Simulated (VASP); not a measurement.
# H22SO10 in VASP: further runs, part 2 of 3

VASP 6.6.1. Earlier steps stand in the parts before.

## 3. Single point, LDA

This run uses another cell than the first one, of 5.20 Å³/atom, 0.477 times its volume.

Input file INCAR:

```
  ALGO = Normal
  EDIFF = 1E-6
  ENCUT = 520
  GGA = CA
  GGA_COMPAT = False
  ISIF = 2
  ISMEAR = -1
  LASPH = True
  LCHARG = False
  LREAL = Auto
  LWAVE = False
  NBANDS = 66
  NELM = 120
  PREC = Accurate
  SIGMA = 0.02
```

Input file KPOINTS:

```
k-points
0
Gamma
  1 1 1
```

Input file POSCAR:

```
H22SO10
1.0
    5.5564830000      0.0000000000      0.0000000000
    0.0000000000      5.5564830000      0.0000000000
    0.0000000000      0.0000000000      5.5564830000
O H S
10 22 1
Direct
    0.6997231882      0.2048058097      0.6205724016
    0.2865301667      0.1085938713      0.4284544738
    0.1959872819      0.6480718109     -0.0939803109
   -0.0134437557      0.2827148036      0.9322263741
    0.2892657100      0.6024674241      0.3027454597
    0.6026653910      0.8046636694      0.3947461011
    0.3590940528      0.2072893951      0.0620536408
    0.6457861925      0.4842991511      0.9540927238
    0.4125451297     -0.0528931700      0.7587353367
    0.9079304301      0.0894630650      0.3050310781
    0.8557211459      0.2176916586      0.7539661329
    0.7832292477      0.1828854691      0.4567277539
    0.3509414138      0.1546481830      0.2576809827
    0.1011791092      0.0982815929      0.3760832167
    0.2669134415      0.8424033692     -0.2096829955
    0.2152260702      0.6375435685      0.1057503460
    0.1777203314      0.2756059903      0.9993371707
   -0.1202199305      0.4213096666      0.9798284274
    0.1637726598      0.6866033784      0.4194199820
    0.3010897361      0.4294443086      0.3165131613
    0.4504827964      0.9182427086      0.3749674029
    0.6013876044      0.6844437390      0.2590487544
    0.5151999925      0.3503295160      0.0142536205
    0.3939542333      0.0607758541     -0.0539369958
    0.6700281455      0.4596972581      0.7697315010
    0.3792326909      0.6273932630      0.8538854524
    0.3394413337      0.0969858092      0.6232359570
    0.6041411447      0.0552327794      0.6969156569
    0.8950625783      0.1908041472      0.1404665505
    0.7546500187     -0.0852517681      0.3496816241
    1.1013261446      0.5082171582      0.7024047406
    0.9351778814      0.8143640501      0.7655561980
    0.9104860035      0.6350599831      0.5946027370
```

Potentials or basis: VASP PAW LDA potentials, release 64 (O, H, S).

Started as:

```bash
> cat potpaw_LDA.64/O/POTCAR potpaw_LDA.64/H/POTCAR potpaw_LDA.64/S/POTCAR > POTCAR
> mpirun -np 1 vasp_gam > vasp.out
```

OUTCAR:

```text
EDIFF = 1E-6
   ENCUT = 520
   GGA = CA
   ISIF = 2
   ISMEAR = -1
   LASPH = True
   LREAL = Auto
   NELM = 120
   PREC = Accurate

 ion  position               nearest neighbor table
   1  0.700  0.205  0.621-  12 1.03  28 1.07  11 1.14
   2  0.287  0.109  0.428-  13 1.05  14 1.07  27 1.12  21 1.43
   3  0.196  0.648  0.906-  26 1.06  16 1.12  15 1.32  33 2.35
   4  0.987  0.283  0.932-  18 1.01  17 1.13  11 1.28  29 1.36
   5  0.289  0.602  0.303-  20 0.97  19 1.06  16 1.19
   6  0.603  0.805  0.395-  22 1.01  21 1.06  30 1.07  33 2.25
   7  0.359  0.207  0.062-  24 1.06  13 1.13  17 1.13  23 1.21
   8  0.646  0.484  0.954-  25 1.04  23 1.09  18 1.35
   9  0.413  0.947  0.759-  15 1.01  27 1.19  24 1.22  28 1.27
  10  0.908  0.089  0.305-  29 1.08  14 1.15  12 1.21  30 1.32
  11  0.856  0.218  0.754-   1 1.14   4 1.28
  12  0.783  0.183  0.457-   1 1.03  10 1.21
  13  0.351  0.155  0.258-   2 1.05   7 1.13
  14  0.101  0.098  0.376-   2 1.07  10 1.15
  15  0.267  0.842  0.790-   9 1.01   3 1.32
  16  0.215  0.638  0.106-   3 1.12   5 1.19
  17  0.178  0.276  0.999-   4 1.13   7 1.13
  18  0.880  0.421  0.980-   4 1.01   8 1.35
  19  0.164  0.687  0.419-   5 1.06  33 1.74
  20  0.301  0.429  0.317-   5 0.97
  21  0.450  0.918  0.375-   6 1.06   2 1.43
  22  0.601  0.684  0.259-   6 1.01
  23  0.515  0.350  0.014-   8 1.09   7 1.21
  24  0.394  0.061  0.946-   7 1.06   9 1.22
  25  0.670  0.460  0.770-   8 1.04
  26  0.379  0.627  0.854-   3 1.06
  27  0.339  0.097  0.623-   2 1.12   9 1.19
  28  0.604  0.055  0.697-   1 1.07   9 1.27
  29  0.895  0.191  0.140-  10 1.08   4 1.36
  30  0.755  0.915  0.350-   6 1.07  10 1.32
  31  0.101  0.508  0.702-  33 1.41
  32  0.935  0.814  0.766-  33 1.38
  33  0.910  0.635  0.595-  32 1.38  31 1.41  19 1.74   6 2.25   3 2.35

  LATTYP: Found a simple cubic cell.
 ALAT       =     5.5564830000

  Lattice vectors:

 A1 = (   5.5564830000,   0.0000000000,   0.0000000000)
 A2 = (   0.0000000000,   5.5564830000,   0.0000000000)
 A3 = (   0.0000000000,   0.0000000000,   5.5564830000)

Analysis of symmetry for initial positions (statically):
=====================================================================
 Subroutine PRICEL returns:
 Original cell was already a primitive cell.

 Routine SETGRP: Setting up the symmetry group for a
 simple cubic supercell.

 Subroutine GETGRP returns: Found  1 space group operations
 (whereof  1 operations were pure point group operations)
 out of a pool of 48 trial point group operations.

The static configuration has the point symmetry C_1 .

Analysis of symmetry for dynamics (positions and initial velocities):
=====================================================================
 Subroutine PRICEL returns:
 Original cell was already a primitive cell.

 Routine SETGRP: Setting up the symmetry group for a
 simple cubic supercell.

 Subroutine GETGRP returns: Found  1 space group operations
 (whereof  1 operations were pure point group operations)
 out of a pool of 48 trial point group operations.

The dynamic configuration has the point symmetry C_1 .

 Subroutine INISYM returns: Found  1 space group operations
 (whereof  1 operations are pure point group operations),
 and found     1 'primitive' translations

[... 106 lines left out ...]
 Subroutine IBZKPT returns following result:
 ===========================================

 Found      1 irreducible k-points:

 Following reciprocal coordinates:
            Coordinates               Weight
  0.000000  0.000000  0.000000      1.000000
   k-points           NKPTS =      1   k-points in BZ     NKDIM =      1   number of bands    NBANDS=     66
   number of dos      NEDOS =    301   number of ions     NIONS =     33
   total plane-waves  NPLWV =  74088
   dimension x,y,z NGX =    42 NGY =   42 NGZ =   42
   dimension x,y,z NGXF=    84 NGYF=   84 NGZF=   84
   ions per type =              10  22   1
   NGX,Y,Z   is equivalent  to a cutoff of  12.57, 12.57, 12.57 a.u.
   NGXF,Y,Z  is equivalent  to a cutoff of  25.13, 25.13, 25.13 a.u.
 SYSTEM =  unknown system
   PREC   = accura    normal or accurate (medium, high low for compatibility)
   ISTART =      0    job   : 0-new  1-cont  2-samecut
   ICHARG =      2    charge: 1-file 2-atom 10-const
   ISPIN  =      1    spin polarized calculation?
   LNONCOLLINEAR =      F non collinear calculations
   LSORBIT =      F    spin-orbit coupling
   LASPH  =      T    aspherical Exc in radial PAW
   ENCUT  =  520.0 eV  38.22 Ry    6.18 a.u.  10.33 10.33 10.33*2*pi/ulx,y,z
   NELM   =    120;   NELMIN=  2; NELMDL= -5     # of ELM steps
   EDIFF  = 0.1E-05   stopping-criterion for ELM
   LREAL  =      T    real-space projection
   EDIFFG = 0.1E-04   stopping-criterion for IOM
   NSW    =      0    number of steps for IOM
   IBRION =     -1    ionic relax: 0-MD 1-quasi-New 2-CG
   NFREE  =      0    steps in history (QN), initial steepest desc. (CG)
   ISIF   =      2    stress and relaxation
   ISYM   =      2    0-nonsym 1-usesym 2-fastsym
   POTIM  = 0.5000    time-step for ionic-motion
   TEBEG  =    0.0;   TEEND  =   0.0 temperature during run
   PSTRESS=    0.0 pullay stress
   NELECT =      88.0000    total number of electrons
   NUPDOWN=      -1.0000    fix difference up-down
   EMIN   =  10.00;   EMAX   =-10.00  energy-range for DOS
   EFERMI =   0.00;   METHOD = LEGACY
   ISMEAR =    -1;   SIGMA  =   0.02  broadening in eV -4-tet -1-fermi 0-gaus
   EFERMI_NEDOS =   21; number of points for ismear=-14 and -15
   IALGO  =     38    algorithm
   IMIX   =      4    mixing-type and parameters
     AMIX     =   0.40;   BMIX     =  1.00
     AMIX_MAG =   1.60;   BMIX_MAG =  1.00
  volume/ion in A,a.u.               =       5.20        35.08
  Fermi-wavevector in a.u.,A,eV,Ry     =   1.310496  2.476479 23.366646  1.717400
  Thomas-Fermi vector in A             =   2.441022
   LORBIT       =      0    0 simple, 1 ext, 2 COOP (PROOUT), +10 PAW based schemes
   GGA     = CA    functional components
   LHFCALC =     F    Hartree Fock is set to
   AEXX    =    0.0000 exact exchange contribution
   IVDW    =     0    specifies the selected vdW correction
   LEPSILON=     F    determine dielectric tensor
   LRPA    =     F    only Hartree local field effects (RPA)
 non-spin polarized calculation
  energy-cutoff  :      520.00
  volume of cell :      171.55
 maximum number of plane-waves:      2313
 NGX is ok and might be reduce to    42
   NGX = 21   NGY = 21   NGZ = 21

 number of electron      88.0000011 magnetization

 Free energy of the ion-electron system (eV)
  ---------------------------------------------------
  ext. energy  EPLUGINS =         0.00000000
  ---------------------------------------------------
  free energy    TOTEN  =      -157.42872077 eV

  energy without entropy =     -157.42872077  energy(sigma->0) =     -157.42872077

 E-fermi :   2.4937     XC(G=0): -10.5355

 val. band max:        1.9748363705   @ k =   0.0000   0.0000   0.0000
 cond. band min:       5.6848236032   @ k =   0.0000   0.0000   0.0000
 fundamental gap:      3.7099872327
 Fermi energy:         2.4936921180

 k-point     1 :       0.0000    0.0000    0.0000
  band No.  band energies     occupation
      1     -20.8116      2.00000
      2     -19.4953      2.00000
      3     -19.0462      2.00000
      4     -18.6952      2.00000
      5     -18.3020      2.00000
      6     -18.0787      2.00000
[... 48 lines left out ...]
     55      11.4790      0.00000
     56      11.9775      0.00000
 [bands above 56 left out]

------------------------ aborting loop because EDIFF is reached ----------------------------------------

  FORCE on cell =-STRESS in cart. coord.  units (eV):
  Direction    XX          YY          ZZ          XY          YZ          ZX
  --------------------------------------------------------------------------------------
  -------------------------------------------------------------------------------------
  Total       46.3075719     31.6057403     47.0561792      5.4739525     -7.3470007      1.7925300
  in kB      432.4766079    295.1729667    439.4680166     51.1224472    -68.6152566     16.7408321
  external PRESSURE =     389.0391971 kB  Pullay stress =       0.0000000 kB

 VOLUME and BASIS-vectors are now :
 -----------------------------------------------------------------------------
  energy-cutoff  :      520.00
  volume of cell :      171.55
      direct lattice vectors                 reciprocal lattice vectors
     5.556483000  0.000000000  0.000000000     0.179969956  0.000000000  0.000000000
     0.000000000  5.556483000  0.000000000     0.000000000  0.179969956  0.000000000
     0.000000000  0.000000000  5.556483000     0.000000000  0.000000000  0.179969956

 POSITION                                       TOTAL-FORCE (eV/Angst)
 -----------------------------------------------------------------------------------
      3.88800      1.13800      3.44820        -0.826948      0.357545      3.070734
      1.59210      0.60340      2.38070         0.806118      0.337883      2.965692
      1.08900      3.60100      5.03428         3.186278     -0.066735      1.268696
      5.48178      1.57090      5.17990        -0.181527     -2.024706     -0.432800
      1.60730      3.34760      1.68220        -1.264989     -0.210881     -0.179545
      3.34870      4.47110      2.19340        -0.253337      0.843183     -2.272578
[... 25 lines left out ...]
      5.19630      4.52500      4.25380        -0.561990     -0.640674     -0.814466
      5.05910      3.52870      3.30390         1.307646      0.256564     -1.245513
 -----------------------------------------------------------------------------------
    total drift:                                0.011751     -0.013659     -0.003749

  FREE ENERGIE OF THE ION-ELECTRON SYSTEM (eV)
  ---------------------------------------------------
  free  energy   TOTEN  =      -157.4287207703 eV

  energy  without entropy=     -157.4287207703  energy(sigma->0) =     -157.42872077
```

It took 15 s on 1 thread of Intel Xeon 6975P-C (Granite Rapids), shared host; peak memory 0.19 GiB.

Results:

| Quantity | Value |
| --- | --- |
| Free energy | -157.4287 eV |
| Pressure | 38.9 GPa |
| Largest force | 3.430 eV/Å |
| Band gap on the k mesh | 3.71 eV |

Forces on the atoms (eV/Å):
```
O   -0.827  0.358  3.071
O    0.806  0.338  2.966
O    3.186 -0.067  1.269
O   -0.182 -2.025 -0.433
O   -1.265 -0.211 -0.180
O   -0.253  0.843 -2.273
O    1.718  1.060  0.117
O   -1.371  2.173  0.069
O    1.142  0.691  1.269
O   -1.725 -0.072 -2.900
H    0.056  0.184  0.046
H    0.630 -0.274 -0.980
H    0.567  0.584 -0.887
H   -0.865 -0.409  0.120
H   -0.483 -0.514  0.414
H    0.385  0.023 -0.823
H   -0.465 -0.282 -0.549
H   -0.575  0.649 -0.155
H    0.040 -0.936 -0.138
H   -0.346 -0.474  0.726
H    0.160 -0.203  0.696
H   -0.109  0.306  0.418
H    0.469  0.187 -0.237
H    0.203 -0.580 -0.705
H   -0.570  0.222  1.354
H   -1.288 -0.460  1.560
H   -0.186 -0.917 -0.567
H    0.156  0.317 -0.727
H    0.757 -1.497  0.357
H    0.690  0.738 -0.474
H   -1.200  0.632 -0.366
H   -0.562 -0.641 -0.814
S    1.308  0.257 -1.246
```

Stress tensor (GPa, compression positive):
```
43.25  5.11  1.67
 5.11 29.52 -6.86
 1.67 -6.86 43.95
```

Caveat: the k points lie up to 1.13 Å⁻¹ apart.

(Continued in part 3 of 3.)
